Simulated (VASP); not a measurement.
# CoSn (R-3m) in VASP: notebook

Runs on CoSn. Level: PBE. Tasks: single point.

Everything below comes from runs of VASP 6.6.1. Logs are shortened: lines on timing, memory, paths and dates and some standing lists are left out, and cuts for length are marked.

## Step 1: The cell of the first run

The structure is trigonal, space group R-3m (No. 166). Conventional cell: a = 3.147 Å, b = 3.147 Å, c = 11.554 Å, α = 90.00°, β = 90.00°, γ = 120.00°. Co (site symmetry -3m) has 6 Sn at 2.65 Å and 6 Co at 3.15 Å within 3.5 Å. Sn (site symmetry -3m) has 6 Co at 2.65 Å and 6 Sn at 3.15 Å within 3.5 Å.

## Step 2: Single point, PBE

INCAR

```
  ALGO = Fast
  EDIFF = 1E-6
  ENCUT = 520
  GGA = PE
  ISIF = 2
  ISMEAR = 0
  LASPH = True
  LCHARG = True
  LELF = True
  LREAL = False
  LVHAR = True
  LWAVE = False
  NBANDS = 18
  NELM = 60
  PREC = Accurate
  SIGMA = 0.1
```

KPOINTS

```
k-points
0
Gamma
  18 18 18
```

POSCAR

```
CoSn
1.0
   -1.4818657874     -1.4818657874     -3.7072456242
   -1.4818657874     -3.7072456242     -1.4818657874
   -3.7072456242     -1.4818657874     -1.4818657874
Co Sn
1 1
Direct
    0.0000000000      0.0000000000      0.0000000000
    0.5000000000      0.5000000000      0.5000000000
```

Potentials or basis: VASP PAW PBE potentials, release 64 (Co, Sn_d).

Run with:

```console
cat potpaw_PBE.64/Co/POTCAR potpaw_PBE.64/Sn_d/POTCAR > POTCAR
mpirun -np 1 vasp_std > vasp.out
```

OUTCAR:

```text
EDIFF = 1E-6
   ENCUT = 520
   GGA = PE
   ISIF = 2
   ISMEAR = 0
   LASPH = True
   LREAL = False
   NELM = 60
   PREC = Accurate

 ion  position               nearest neighbor table
   1  0.000  0.000  0.000-   2 2.65   2 2.65   2 2.65   2 2.65   2 2.65   2 2.65
   2  0.500  0.500  0.500-   1 2.65   1 2.65   1 2.65   1 2.65   1 2.65   1 2.65

  LATTYP: Found a trigonal (rhomboedric) cell.
 ALAT       =     4.2585822220
 COS(alpha) =     0.7269273380

  Lattice vectors:

 A1 = (  -1.4818657874,  -1.4818657874,  -3.7072456242)
 A2 = (  -1.4818657874,  -3.7072456242,  -1.4818657874)
 A3 = (  -3.7072456242,  -1.4818657874,  -1.4818657874)

Analysis of symmetry for initial positions (statically):
=====================================================================
 Subroutine PRICEL returns:
 Original cell was already a primitive cell.

 Routine SETGRP: Setting up the symmetry group for a
 trigonal (rhombohedral) supercell.

 Subroutine GETGRP returns: Found 12 space group operations
 (whereof 12 operations were pure point group operations)
 out of a pool of 12 trial point group operations.

The static configuration has the point symmetry D_3d.

Analysis of symmetry for dynamics (positions and initial velocities):
=====================================================================
 Subroutine PRICEL returns:
 Original cell was already a primitive cell.

 Routine SETGRP: Setting up the symmetry group for a
 trigonal (rhombohedral) supercell.

 Subroutine GETGRP returns: Found 12 space group operations
 (whereof 12 operations were pure point group operations)
 out of a pool of 12 trial point group operations.

The dynamic configuration has the point symmetry D_3d.

 Subroutine INISYM returns: Found 12 space group operations
 (whereof 12 operations are pure point group operations),
 and found     1 'primitive' translations

----------------------------------------------------------------------------------------

                                     Primitive cell

  volume of cell :      33.0368

  direct lattice vectors                    reciprocal lattice vectors
    -1.481865787 -1.481865787 -3.707245624     0.099819472  0.099819472 -0.349542019
    -1.481865787 -3.707245624 -1.481865787     0.099819472 -0.349542019  0.099819472
    -3.707245624 -1.481865787 -1.481865787    -0.349542019  0.099819472  0.099819472

  length of vectors
     4.258582222  4.258582222  4.258582222     0.376971453  0.376971453  0.376971453

  position of ions in fractional coordinates (direct lattice)
     0.000000000  0.000000000  0.000000000
     0.500000000  0.500000000  0.500000000

  ion indices of the primitive-cell ions
   primitive index   ion index
                 1           1
                 2           2

----------------------------------------------------------------------------------------

 KPOINTS: k-points

Automatic generation of k-mesh.
 Grid dimensions read from file:
 generate k-points for:   18   18   18

 Generating k-lattice:

  Cartesian coordinates                     Fractional coordinates (reciprocal lattice)
     0.005545526  0.005545526 -0.019419001     0.055555556 -0.000000000 -0.000000000
     0.005545526 -0.019419001  0.005545526    -0.000000000  0.055555556 -0.000000000
    -0.019419001  0.005545526  0.005545526    -0.000000000 -0.000000000  0.055555556

  Length of vectors
     0.020942859  0.020942859  0.020942859

  Shift w.r.t. Gamma in fractional coordinates (k-lattice)
     0.000000000  0.000000000  0.000000000

 Subroutine IBZKPT returns following result:
 ===========================================

 Found    580 irreducible k-points:

 Following reciprocal coordinates:
            Coordinates               Weight
  0.000000  0.000000  0.000000      1.000000
  0.055556 -0.000000 -0.000000      6.000000
  0.111111 -0.000000 -0.000000      6.000000
  0.166667 -0.000000 -0.000000      6.000000
  0.222222 -0.000000 -0.000000      6.000000
  0.277778 -0.000000 -0.000000      6.000000
[... 16 lines left out ...]
 -0.277778  0.055556  0.000000     12.000000
 -0.222222  0.055556  0.000000     12.000000
 [... further k-points ...]
   k-points           NKPTS =    580   k-points in BZ     NKDIM =    580   number of bands    NBANDS=     18
   number of dos      NEDOS =    301   number of ions     NIONS =      2
   total plane-waves  NPLWV =  32768
   dimension x,y,z NGX =    32 NGY =   32 NGZ =   32
   dimension x,y,z NGXF=    64 NGYF=   64 NGZF=   64
   ions per type =               1   1
   NGX,Y,Z   is equivalent  to a cutoff of  12.49, 12.49, 12.49 a.u.
   NGXF,Y,Z  is equivalent  to a cutoff of  24.98, 24.98, 24.98 a.u.
 SYSTEM =  unknown system
   PREC   = accura    normal or accurate (medium, high low for compatibility)
   ISTART =      0    job   : 0-new  1-cont  2-samecut
   ICHARG =      2    charge: 1-file 2-atom 10-const
   ISPIN  =      1    spin polarized calculation?
   LNONCOLLINEAR =      F non collinear calculations
   LSORBIT =      F    spin-orbit coupling
   LASPH  =      T    aspherical Exc in radial PAW
   ENCUT  =  520.0 eV  38.22 Ry    6.18 a.u.   7.92  7.92  7.92*2*pi/ulx,y,z
   NELM   =     60;   NELMIN=  2; NELMDL= -5     # of ELM steps
   EDIFF  = 0.1E-05   stopping-criterion for ELM
   LREAL  =      F    real-space projection
   EDIFFG = 0.1E-04   stopping-criterion for IOM
   NSW    =      0    number of steps for IOM
   IBRION =     -1    ionic relax: 0-MD 1-quasi-New 2-CG
   NFREE  =      0    steps in history (QN), initial steepest desc. (CG)
   ISIF   =      2    stress and relaxation
   ISYM   =      2    0-nonsym 1-usesym 2-fastsym
   POTIM  = 0.5000    time-step for ionic-motion
   TEBEG  =    0.0;   TEEND  =   0.0 temperature during run
   PSTRESS=    0.0 pullay stress
   NELECT =      23.0000    total number of electrons
   NUPDOWN=      -1.0000    fix difference up-down
   EMIN   =  10.00;   EMAX   =-10.00  energy-range for DOS
   EFERMI =   0.00;   METHOD = LEGACY
   ISMEAR =     0;   SIGMA  =   0.10  broadening in eV -4-tet -1-fermi 0-gaus
   EFERMI_NEDOS =   21; number of points for ismear=-14 and -15
   IALGO  =     68    algorithm
   IMIX   =      4    mixing-type and parameters
     AMIX     =   0.40;   BMIX     =  1.00
     AMIX_MAG =   1.60;   BMIX_MAG =  1.00
  volume/ion in A,a.u.               =      16.52       111.47
  Fermi-wavevector in a.u.,A,eV,Ry     =   1.450947  2.741892 28.643624  2.105247
  Thomas-Fermi vector in A             =   2.568501
   LORBIT       =      0    0 simple, 1 ext, 2 COOP (PROOUT), +10 PAW based schemes
   GGA     = PE    functional components
   LHFCALC =     F    Hartree Fock is set to
   AEXX    =    0.0000 exact exchange contribution
   IVDW    =     0    specifies the selected vdW correction
   LEPSILON=     F    determine dielectric tensor
   LRPA    =     F    only Hartree local field effects (RPA)
 non-spin polarized calculation
 RMM-DIIS sequential band-by-band and
 Gauss-broadening in eV      SIGMA  =   0.10
  energy-cutoff  :      520.00
  volume of cell :       33.04
 maximum number of plane-waves:       903
   NGX = 15   NGY = 15   NGZ = 15

 number of electron      23.0000008 magnetization

 Free energy of the ion-electron system (eV)
  ---------------------------------------------------
  ext. energy  EPLUGINS =         0.00000000
  ---------------------------------------------------
  free energy    TOTEN  =       -10.38313400 eV

  energy without entropy =      -10.37506769  energy(sigma->0) =      -10.37910085

 E-fermi :  10.2842     XC(G=0): -12.0241

 val. band max:       10.2805751226   @ k =  -0.3333  -0.4444   0.1111
 cond. band min:      10.2845525433   @ k =  -0.3333   0.2778   0.1667
 fundamental gap:      0.0039774208
 Fermi energy:        10.2842111219

 k-point     1 :       0.0000    0.0000    0.0000
  band No.  band energies     occupation
      1     -11.2040      2.00000
      2     -11.2040      2.00000
      3     -11.1151      2.00000
      4     -10.9655      2.00000
      5     -10.9655      2.00000
      6      -1.4449      2.00000
[... 10 lines left out ...]
     17      23.6283      0.00000
     18      24.2224      0.00000

 k-point     2 :       0.0556   -0.0000   -0.0000
  band No.  band energies     occupation
      1     -11.2056      2.00000
      2     -11.1961      2.00000
      3     -11.1096      2.00000
      4     -10.9696      2.00000
      5     -10.9663      2.00000
      6      -1.3756      2.00000
[... 10 lines left out ...]
     17      23.3158      0.00000
     18      24.3633      0.00000

 k-point     3 :       0.1111   -0.0000   -0.0000
  band No.  band energies     occupation
      1     -11.2113      2.00000
      2     -11.1732      2.00000
      3     -11.0927      2.00000
      4     -10.9815      2.00000
      5     -10.9686      2.00000
      6      -1.1675      2.00000
[... 10 lines left out ...]
     17      22.3010      0.00000
     18      23.5760      0.00000

 k-point     4 :       0.1667   -0.0000   -0.0000
  band No.  band energies     occupation
      1     -11.2219      2.00000
      2     -11.1380      2.00000
      3     -11.0652      2.00000
      4     -10.9996      2.00000
      5     -10.9721      2.00000
      6      -0.8201      2.00000
[... 375 lines left out ...]
      4     -10.9776      2.00000
      5     -10.9355      2.00000
      6       1.4812      2.00000
[... 10 lines left out ...]
     17      19.4635      0.00000
     18      20.0661      0.00000

 k-point    23 :      -0.2778    0.0556    0.0000
  band No.  band energies     occupation
      1     -11.2541      2.00000
      2     -11.0567      2.00000
      3     -11.0385      2.00000
      4     -10.9856      2.00000
      5     -10.9647      2.00000
      6       0.6626      2.00000
[... 10 lines left out ...]
     17      19.9067      0.00000
     18      20.3364      0.00000

 k-point    24 :      -0.2222    0.0556    0.0000
  band No.  band energies     occupation
      1     -11.2389      2.00000
      2     -11.0807      2.00000
      3     -11.0345      2.00000
      4     -11.0046      2.00000
      5     -10.9794      2.00000
      6      -0.0226      2.00000
[... 10 lines left out ...]
     17      20.3234      0.00000
     18      20.7708      0.00000

 [... further k-points ...]

------------------------ aborting loop because EDIFF is reached ----------------------------------------

  FORCE on cell =-STRESS in cart. coord.  units (eV):
  Direction    XX          YY          ZZ          XY          YZ          ZX
  --------------------------------------------------------------------------------------
  -------------------------------------------------------------------------------------
  Total        0.0073135      0.0073135      0.0073135     -0.0149186     -0.0149186     -0.0149186
  in kB        0.3546827      0.3546827      0.3546827     -0.7235027     -0.7235027     -0.7235027
  external PRESSURE =       0.3546827 kB  Pullay stress =       0.0000000 kB

 VOLUME and BASIS-vectors are now :
 -----------------------------------------------------------------------------
  energy-cutoff  :      520.00
  volume of cell :       33.04
      direct lattice vectors                 reciprocal lattice vectors
    -1.481865787 -1.481865787 -3.707245624     0.099819472  0.099819472 -0.349542019
    -1.481865787 -3.707245624 -1.481865787     0.099819472 -0.349542019  0.099819472
    -3.707245624 -1.481865787 -1.481865787    -0.349542019  0.099819472  0.099819472

 POSITION                                       TOTAL-FORCE (eV/Angst)
 -----------------------------------------------------------------------------------
      0.00000      0.00000      0.00000         0.000000     -0.000000      0.000000
     -3.33549     -3.33549     -3.33549        -0.000000      0.000000     -0.000000
 -----------------------------------------------------------------------------------
    total drift:                                0.000000     -0.000000      0.000000

  FREE ENERGIE OF THE ION-ELECTRON SYSTEM (eV)
  ---------------------------------------------------
  free  energy   TOTEN  =       -10.3831339987 eV

  energy  without entropy=      -10.3750676923  energy(sigma->0) =      -10.37910085
```

It took 7.4 min on 1 thread of Intel Xeon 8259CL, shared host; peak memory 0.48 GiB.

What came out:

```yaml
Free_energy: -10.3831 eV
Pressure: 0.0 GPa
Band_gap_on_the_k_mesh: zero (an odd number of electrons rules out a gap without spin polarisation)
```

Stress tensor (GPa, compression positive):
```
 0.04 -0.07 -0.07
-0.07  0.04 -0.07
-0.07 -0.07  0.04
```

Caveat: spin-orbit coupling is left out, which moves the levels of the heavy elements; the run has no spin polarisation.

(Continued in part 2 of 2.)
